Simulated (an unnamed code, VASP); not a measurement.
**One calculation of Si4F, two programs**

Contents of INCAR:

```
PREC     = Accurate       # precision mode
ENCUT    = 600            # plane-wave cutoff, eV
EDIFF    = 1E-6           # SCF threshold, eV
ISMEAR   = 0              # smearing method
SIGMA    = 0.1            # smearing width, eV
LREAL    = F              # projectors in reciprocal space
LASPH    = T              # aspherical terms in the spheres
NELM     = 60             # most SCF steps
ALGO     = Normal         # electronic algorithm
ISIF     = 3              # what is computed and relaxed
LWAVE    = F              # write WAVECAR
LCHARG   = F              # write CHGCAR
GGA      = PE             # functional
IBRION   = 2              # ionic algorithm
NSW      = 90             # ionic steps
EDIFFG   = -0.04          # ionic threshold
```

Contents of KPOINTS:

```
Automatic mesh
0
Gamma
  6 6 6
```

The input POSCAR:

```
Si4F
1.0
   -2.5889370300      2.5889370300      2.5889370300
    2.5889370300     -2.5889370300      2.5889370300
    2.5889370300      2.5889370300     -2.5889370300
Si F
4 1
Direct
    0.5000000000      0.5000000000      0.5000000000
    0.5000000000      0.0000000000      0.0000000000
    0.0000000000      0.0000000000      0.5000000000
    0.0000000000      0.5000000000      0.0000000000
    0.0000000000      0.0000000000      0.0000000000
```

Input for the unnamed code:

```yaml
crystal:
  lattice:
    - [-2.58893703, 2.58893703, 2.58893703]
    - [2.58893703, -2.58893703, 2.58893703]
    - [2.58893703, 2.58893703, -2.58893703]
  atoms:
    - { symbol: Si, position: [0.5, 0.5, 0.5] }
    - { symbol: Si, position: [0.5, 0.0, 0.0] }
    - { symbol: Si, position: [0.0, 0.0, 0.5] }
    - { symbol: Si, position: [0.0, 0.5, 0.0] }
    - { symbol: F, position: [0.0, 0.0, 0.0] }
basis:
  ecutwfc: 420
kpoints:
  mp_grid: { grid: [6, 6, 6] }
hamiltonian:
  xc: pbe
scf:
  occupations: { method: gaussian, width: 0.1 }
  lower_state_search: "off"
output:
  forces: true
  stress: true
  eigenvalues: true
relax:
  adjacent_minimum: "off"
  f_tol: 0.04
  max_steps: 70
  cell: { stress_tol: 0.4 }
```

Change from the starting cell: species swapped into the Hg4Pt type (Im-3m, No. 229).

Alike in both runs: task relaxation of cell and atoms; functional PBE; k mesh 6 × 6 × 6; occupations gaussian, width 0.1 eV; no spin polarisation.

```csv
,VASP,unnamed code
version,VASP 6.6.1,unnamed code
potentials or method,"VASP PAW PBE potentials, release 64 (Si, F), cutoff 600 eV","scalar-relativistic, plane waves, PAW"
valence electrons in the cell,23,23
```

|  | VASP | unnamed code | unnamed code less VASP |
| --- | --- | --- | --- |
| gap on the k mesh at the Fermi level, each at its own relaxed structure (eV) | none | none | - |
| relaxed volume (Å³/atom) | 16.55 | 16.56 | +0.013 |
| relaxed length of the cell vector where the two differ most in proportion (Å) | 4.755 | 4.756 | +0.0012 |

A gap of «none» marks a metal or a gap that the smearing closes.

Noted on VASP's run: the volume moved by over 15 %.

Cost of the runs:

|  | unnamed code | VASP |
| --- | --- | --- |
| wall time | 5 s | not given |
| run on | 1 thread | 1 core |
| processor | Intel Xeon 6975P-C (Granite Rapids) | Intel Xeon 8259CL |
| launch command | `dft run input.yaml --threads 1 --pin off --max-ram 2560MiB --backend cpu --events-out ev --progress --plain --runs-dir out` | `mpirun -np 1 vasp_std > vasp.out` |

Each time is that of a single run on a host shared with other jobs, which can slow it. The unnamed code's time covers its whole relaxation, of 7 steps. The unnamed code was a development build. These times show the scale of the cost.
